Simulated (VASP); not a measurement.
Input of a VASP 6.6.1 run:

File INCAR:

```
SYSTEM = LiBr
PREC = Accurate
ENCUT = 750
EDIFF = 1E-6
ISMEAR = 0
SIGMA = 0.05
LREAL = .False.
LASPH = .True.
NELM = 120
ALGO = Normal
ISIF = 2
LWAVE = .False.
LCHARG = .False.
GGA = PS
NBANDS = 12
GGA_COMPAT = .False.
```

The input KPOINTS:

```
regular mesh
0
Gamma
  8 8 8
  0 0 0
```

The input POSCAR:

```
LiBr
1.0
    0.0000000000      2.8102937430      2.8102937430
    2.8102937430      0.0000000000      2.8102937430
    2.8102937430      2.8102937430      0.0000000000
Li Br
1 1
Direct
    0.0000000000      0.0000000000      0.0000000000
    0.5000000000      0.5000000000      0.5000000000
```

Potentials or basis: VASP PAW PBE potentials, release 64 (Li_sv, Br).

Run with:

```sh
$ cat potpaw_PBE.64/Li_sv/POTCAR potpaw_PBE.64/Br/POTCAR > POTCAR
$ mpirun -np 1 vasp_std > vasp.out
```

What does it give for the band gap on the k mesh?

4.51 eV.

Predict the pressure.

-2.6 GPa.

Caveat: the PAW data sets were made with another functional, which shifts forces and pressure a little. As with any semilocal functional, this PBEsol gap is likely too small.

Time and hardware: the PBEsol single point behind this (2 atoms in its input) needed 11 s on one MPI rank of Intel Xeon Platinum 8488C (Sapphire Rapids). The host was shared, so the time is rough.
